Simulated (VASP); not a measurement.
# Au (Pm-3m) in VASP: a series of runs

The runs below take Au through single point, with PBE.

Program: VASP 6.6.1. These are calculated values, not measurements. Logs are shortened: lines on timing, memory, paths and dates and some standing lists are left out, and cuts for length are marked.

**1. The cell of the first run**

It takes space group Pm-3m (No. 221, cubic). The conventional cell has a = 2.732 Å, b = 2.732 Å, c = 2.732 Å, α = 90.00°, β = 90.00°, γ = 90.00°. Au (site symmetry m-3m) has 6 Au at 2.73 Å within 3.6 Å.

**2. Single point, PBE**

Contents of INCAR:

```
  PREC = Accurate
  ENCUT = 500
  EDIFF = 1E-6
  ISMEAR = 0
  SIGMA = 0.1
  LREAL = F
  LASPH = T
  NELM = 120
  ALGO = Normal
  ISIF = 2
  LWAVE = F
  LCHARG = F
  GGA = PE
  NBANDS = 12
  GGA_COMPAT = F
```

Contents of KPOINTS:

```
Automatic mesh
0
Gamma
  6 6 6
```

Contents of POSCAR:

```
Au
1.0
    2.7324113717      0.0000000000      0.0000000000
    0.0000000000      2.7324113717      0.0000000000
    0.0000000000      0.0000000000      2.7324113717
Au
1
Direct
    0.5000000000      0.5000000000      0.5000000000
```

Potentials or basis: VASP PAW PBE potentials, release 64 (Au).

The run is started by

```
$ cat potpaw_PBE.64/Au/POTCAR > POTCAR
$ mpirun -np 1 vasp_std > vasp.out
```

OUTCAR:

```text
PREC = Accurate
   ENCUT = 500
   EDIFF = 1E-6
   ISMEAR = 0
   LREAL = F
   LASPH = T
   NELM = 120
   ISIF = 2
   GGA = PE

 ion  position               nearest neighbor table
   1  0.500  0.500  0.500-

  LATTYP: Found a simple cubic cell.
 ALAT       =     2.7324113717

  Lattice vectors:

 A1 = (   2.7324113717,   0.0000000000,   0.0000000000)
 A2 = (   0.0000000000,   2.7324113717,   0.0000000000)
 A3 = (   0.0000000000,   0.0000000000,   2.7324113717)

Analysis of symmetry for initial positions (statically):
=====================================================================
 Subroutine PRICEL returns:
 Original cell was already a primitive cell.

 Routine SETGRP: Setting up the symmetry group for a
 simple cubic supercell.

 Subroutine GETGRP returns: Found 48 space group operations
 (whereof 48 operations were pure point group operations)
 out of a pool of 48 trial point group operations.

The static configuration has the point symmetry O_h .

Analysis of symmetry for dynamics (positions and initial velocities):
=====================================================================
 Subroutine PRICEL returns:
 Original cell was already a primitive cell.

 Routine SETGRP: Setting up the symmetry group for a
 simple cubic supercell.

 Subroutine GETGRP returns: Found 48 space group operations
 (whereof 48 operations were pure point group operations)
 out of a pool of 48 trial point group operations.

The dynamic configuration has the point symmetry O_h .

 Subroutine INISYM returns: Found 48 space group operations
 (whereof 48 operations are pure point group operations),
 and found     1 'primitive' translations

----------------------------------------------------------------------------------------

                                     Primitive cell

  volume of cell :      20.4004

  direct lattice vectors                    reciprocal lattice vectors
     2.732411372  0.000000000  0.000000000     0.365977104  0.000000000  0.000000000
     0.000000000  2.732411372  0.000000000     0.000000000  0.365977104  0.000000000
     0.000000000  0.000000000  2.732411372     0.000000000  0.000000000  0.365977104

  length of vectors
     2.732411372  2.732411372  2.732411372     0.365977104  0.365977104  0.365977104

  position of ions in fractional coordinates (direct lattice)
     0.500000000  0.500000000  0.500000000

  ion indices of the primitive-cell ions
   primitive index   ion index
                 1           1

----------------------------------------------------------------------------------------

 KPOINTS: Automatic mesh

Automatic generation of k-mesh.
 Grid dimensions read from file:
 generate k-points for:    6    6    6

 Generating k-lattice:

  Cartesian coordinates                     Fractional coordinates (reciprocal lattice)
     0.060996184  0.000000000  0.000000000     0.166666667  0.000000000  0.000000000
     0.000000000  0.060996184  0.000000000     0.000000000  0.166666667  0.000000000
     0.000000000  0.000000000  0.060996184     0.000000000  0.000000000  0.166666667

  Length of vectors
     0.060996184  0.060996184  0.060996184

  Shift w.r.t. Gamma in fractional coordinates (k-lattice)
     0.000000000  0.000000000  0.000000000

 Subroutine IBZKPT returns following result:
 ===========================================

 Found     20 irreducible k-points:

 Following reciprocal coordinates:
            Coordinates               Weight
  0.000000  0.000000  0.000000      1.000000
  0.166667  0.000000  0.000000      6.000000
  0.333333  0.000000  0.000000      6.000000
  0.500000  0.000000  0.000000      3.000000
  0.166667  0.166667  0.000000     12.000000
  0.333333  0.166667  0.000000     24.000000
[... 12 lines left out ...]
  0.500000  0.500000  0.333333      6.000000
  0.500000  0.500000  0.500000      1.000000
   k-points           NKPTS =     20   k-points in BZ     NKDIM =     20   number of bands    NBANDS=     12
   number of dos      NEDOS =    301   number of ions     NIONS =      1
   total plane-waves  NPLWV =   8000
   dimension x,y,z NGX =    20 NGY =   20 NGZ =   20
   dimension x,y,z NGXF=    40 NGYF=   40 NGZF=   40
   ions per type =               1
   NGX,Y,Z   is equivalent  to a cutoff of  12.17, 12.17, 12.17 a.u.
   NGXF,Y,Z  is equivalent  to a cutoff of  24.34, 24.34, 24.34 a.u.
 SYSTEM =  unknown system
   PREC   = accura    normal or accurate (medium, high low for compatibility)
   ISTART =      0    job   : 0-new  1-cont  2-samecut
   ICHARG =      2    charge: 1-file 2-atom 10-const
   ISPIN  =      1    spin polarized calculation?
   LNONCOLLINEAR =      F non collinear calculations
   LSORBIT =      F    spin-orbit coupling
   LASPH  =      T    aspherical Exc in radial PAW
   ENCUT  =  500.0 eV  36.75 Ry    6.06 a.u.   4.98  4.98  4.98*2*pi/ulx,y,z
   NELM   =    120;   NELMIN=  2; NELMDL= -5     # of ELM steps
   EDIFF  = 0.1E-05   stopping-criterion for ELM
   LREAL  =      F    real-space projection
   EDIFFG = 0.1E-04   stopping-criterion for IOM
   NSW    =      0    number of steps for IOM
   IBRION =     -1    ionic relax: 0-MD 1-quasi-New 2-CG
   NFREE  =      0    steps in history (QN), initial steepest desc. (CG)
   ISIF   =      2    stress and relaxation
   ISYM   =      2    0-nonsym 1-usesym 2-fastsym
   POTIM  = 0.5000    time-step for ionic-motion
   TEBEG  =    0.0;   TEEND  =   0.0 temperature during run
   PSTRESS=    0.0 pullay stress
   NELECT =      11.0000    total number of electrons
   NUPDOWN=      -1.0000    fix difference up-down
   EMIN   =  10.00;   EMAX   =-10.00  energy-range for DOS
   EFERMI =   0.00;   METHOD = LEGACY
   ISMEAR =     0;   SIGMA  =   0.10  broadening in eV -4-tet -1-fermi 0-gaus
   EFERMI_NEDOS =   21; number of points for ismear=-14 and -15
   IALGO  =     38    algorithm
   IMIX   =      4    mixing-type and parameters
     AMIX     =   0.40;   BMIX     =  1.00
     AMIX_MAG =   1.60;   BMIX_MAG =  1.00
  volume/ion in A,a.u.               =      20.40       137.67
  Fermi-wavevector in a.u.,A,eV,Ry     =   1.332477  2.518016 24.157067  1.775494
  Thomas-Fermi vector in A             =   2.461409
   LORBIT       =      0    0 simple, 1 ext, 2 COOP (PROOUT), +10 PAW based schemes
   GGA     = PE    functional components
   LHFCALC =     F    Hartree Fock is set to
   AEXX    =    0.0000 exact exchange contribution
   IVDW    =     0    specifies the selected vdW correction
   LEPSILON=     F    determine dielectric tensor
   LRPA    =     F    only Hartree local field effects (RPA)
 non-spin polarized calculation
 Gauss-broadening in eV      SIGMA  =   0.10
  energy-cutoff  :      500.00
  volume of cell :       20.40
 maximum number of plane-waves:       552
 NGX is ok and might be reduce to    20
   NGX =  9   NGY =  9   NGZ =  9

 number of electron      10.9999996 magnetization

 Free energy of the ion-electron system (eV)
  ---------------------------------------------------
  ext. energy  EPLUGINS =         0.00000000
  ---------------------------------------------------
  free energy    TOTEN  =        -3.06792490 eV

  energy without entropy =       -3.06040581  energy(sigma->0) =       -3.06416535

 E-fermi :   6.1731     XC(G=0): -11.5330

 val. band max:        6.1546886260   @ k =   0.5000   0.5000   0.1667
 cond. band min:       6.2015551806   @ k =   0.5000   0.5000   0.3333
 fundamental gap:      0.0468665546
 Fermi energy:         6.1730793922

 k-point     1 :       0.0000    0.0000    0.0000
  band No.  band energies     occupation
      1      -1.3939      2.00000
      2       0.7075      2.00000
      3       0.7075      2.00000
      4       4.9759      2.00000
      5       4.9759      2.00000
      6       4.9759      2.00000
      7      20.4374      0.00000
      8      20.4374      0.00000
      9      20.4374      0.00000
     10      25.3526      0.00000
     11      27.7754      0.00000
     12      27.7754      0.00000

 k-point     2 :       0.1667    0.0000    0.0000
  band No.  band energies     occupation
      1      -0.7786      2.00000
      2       0.8041      2.00000
      3       1.2835      2.00000
      4       4.5688      2.00000
      5       4.5688      2.00000
      6       5.0099      2.00000
      7      16.7274      0.00000
      8      21.4954      0.00000
      9      21.4954      0.00000
     10      26.0010      0.00000
     11      26.3732      0.00000
     12      31.2683      0.00000

 k-point     3 :       0.3333    0.0000    0.0000
  band No.  band energies     occupation
      1       0.2448      2.00000
      2       1.0047      2.00000
      3       3.3940      2.00000
      4       3.8462      2.00000
      5       3.8462      2.00000
      6       5.0786      2.00000
      7      11.9184      0.00000
      8      23.7442      0.00000
      9      23.9189      0.00000
     10      23.9189      0.00000
     11      25.8563      0.00000
     12      32.8259      0.00000

 k-point     4 :       0.5000    0.0000    0.0000
  band No.  band energies     occupation
      1       0.6682      2.00000
      2       1.1089      2.00000
      3       3.5205      2.00000
      4       3.5205      2.00000
      5       5.1133      2.00000
      6       6.0200      1.96961
      7       8.5499      0.00000
      8      22.8692      0.00000
      9      25.0266      0.00000
     10      25.6066      0.00000
     11      25.6066      0.00000
     12      31.3429      0.00000

 k-point     5 :       0.1667    0.1667    0.0000
  band No.  band energies     occupation
      1      -0.1598      2.00000
      2       1.1935      2.00000
      3       1.5426      2.00000
      4       4.1394      2.00000
      5       4.5684      2.00000
      6       4.6573      2.00000
      7      17.4532      0.00000
      8      17.7414      0.00000
      9      22.5808      0.00000
     10      25.7425      0.00000
     11      29.8002      0.00000
     12      30.2122      0.00000
[... 168 lines left out ...]
      1       1.7715      2.00000
      2       2.3203      2.00000
      3       2.3203      2.00000
      4       4.2629      2.00000
      5       4.2629      2.00000
      6       7.7187      0.00000
      7      16.6660      0.00000
      8      16.6660      0.00000
      9      17.5453      0.00000
     10      23.0250      0.00000
     11      24.8229      0.00000
     12      24.8229      0.00000

 k-point    18 :       0.5000    0.3333    0.3333
  band No.  band energies     occupation
      1       1.5627      2.00000
      2       1.9223      2.00000
      3       2.3021      2.00000
      4       4.3148      2.00000
      5       5.1486      2.00000
      6      10.7472      0.00000
      7      12.4728      0.00000
      8      18.2304      0.00000
      9      18.2856      0.00000
     10      21.2401      0.00000
     11      23.0193      0.00000
     12      26.2002      0.00000

 k-point    19 :       0.5000    0.5000    0.3333
  band No.  band energies     occupation
      1       1.2811      2.00000
      2       1.9122      2.00000
      3       1.9122      2.00000
      4       4.7200      2.00000
      5       6.2016      0.68716
      6      13.7417      0.00000
      7      13.7417      0.00000
      8      13.8231      0.00000
      9      17.1146      0.00000
     10      22.9837      0.00000
     11      23.7545      0.00000
     12      24.3224      0.00000

 k-point    20 :       0.5000    0.5000    0.5000
  band No.  band energies     occupation
      1       1.4623      2.00000
      2       1.4623      2.00000
      3       1.4623      2.00000
      4       6.2251      0.46212
      5       6.2251      0.46211
      6      14.9710      0.00000
      7      14.9710      0.00000
      8      14.9710      0.00000
      9      16.6839      0.00000
     10      18.8780      0.00000
     11      23.0979      0.00000
     12      23.0979      0.00000

------------------------ aborting loop because EDIFF is reached ----------------------------------------

  FORCE on cell =-STRESS in cart. coord.  units (eV):
  Direction    XX          YY          ZZ          XY          YZ          ZX
  --------------------------------------------------------------------------------------
  -------------------------------------------------------------------------------------
  Total       -0.0119806     -0.0119806     -0.0119806      0.0000000     -0.0000000     -0.0000000
  in kB       -0.9409171     -0.9409171     -0.9409171      0.0000000     -0.0000000     -0.0000000
  external PRESSURE =      -0.9409171 kB  Pullay stress =       0.0000000 kB

 VOLUME and BASIS-vectors are now :
 -----------------------------------------------------------------------------
  energy-cutoff  :      500.00
  volume of cell :       20.40
      direct lattice vectors                 reciprocal lattice vectors
     2.732411372  0.000000000  0.000000000     0.365977104  0.000000000  0.000000000
     0.000000000  2.732411372  0.000000000     0.000000000  0.365977104  0.000000000
     0.000000000  0.000000000  2.732411372     0.000000000  0.000000000  0.365977104

 POSITION                                       TOTAL-FORCE (eV/Angst)
 -----------------------------------------------------------------------------------
      1.36621      1.36621      1.36621         0.000000      0.000000      0.000000
 -----------------------------------------------------------------------------------
    total drift:                               -0.000000      0.000000     -0.000000

  FREE ENERGIE OF THE ION-ELECTRON SYSTEM (eV)
  ---------------------------------------------------
  free  energy   TOTEN  =        -3.0679248967 eV

  energy  without entropy=       -3.0604058106  energy(sigma->0) =       -3.06416535
```

It took 2.8 s on 1 thread of Intel Xeon 6975P-C (Granite Rapids), shared host; peak memory 0.12 GiB.

Results:

```
Free energy : -3.0679 eV
Pressure    : -0.1 GPa
```

Caveat: the k points lie up to 0.38 Å⁻¹ apart; spin-orbit coupling is left out, which moves the levels of the heavy elements.

**3. Single point, PBE**

This run uses another cell than the first one, of 30.44 Å³/atom, 1.492 times its volume.

Contents of INCAR:

```
ALGO = Normal
EDIFF = 1E-6
ENCUT = 500
GGA = PE
GGA_COMPAT = F
ISIF = 2
ISMEAR = 0
LASPH = T
LCHARG = T
LELF = T
LREAL = F
LVHAR = T
LWAVE = F
NBANDS = 12
NELM = 120
PREC = Accurate
SIGMA = 0.1
```

Contents of KPOINTS:

```
k-points
0
Gamma
  6 6 6
```

Contents of POSCAR:

```
Au
1.0
    3.1224362699      0.0000000000      0.0000000000
    0.0000000000      3.1224362699      0.0000000000
    0.0000000000      0.0000000000      3.1224362699
Au
1
Direct
    0.5000000000      0.5000000000      0.5000000000
```

Potentials or basis: VASP PAW PBE potentials, release 64 (Au).

The run is started by

```
$ cat potpaw_PBE.64/Au/POTCAR > POTCAR
$ mpirun -np 1 vasp_std > vasp.out
```

It took 3.2 s on 1 thread of Intel Xeon 6975P-C (Granite Rapids), shared host; peak memory 0.13 GiB.

The run converged. Its results:

| Property | Result |
| --- | --- |
| Free energy | -2.4353 eV |
| Pressure | -13.3 GPa |

Levels at points of the mesh, in eV from the Fermi level:
```tsv
k point	band 3	band 4	band 5	band 6	band 7	band 8
(0.00, 0.00, 0.00)	-3.44	-1.29	-1.29	-1.29	11.90	11.90
(0.50, 0.00, 0.00)	-1.97	-1.97	-1.23	0.90	1.16	15.39
(0.50, 0.50, 0.00)	-1.86	-1.86	-0.70	3.69	4.12	4.12
(0.50, 0.50, 0.50)	-2.96	-0.66	-0.66	7.12	7.14	7.14
```

Caveat: spin-orbit coupling is left out, which moves the levels of the heavy elements.
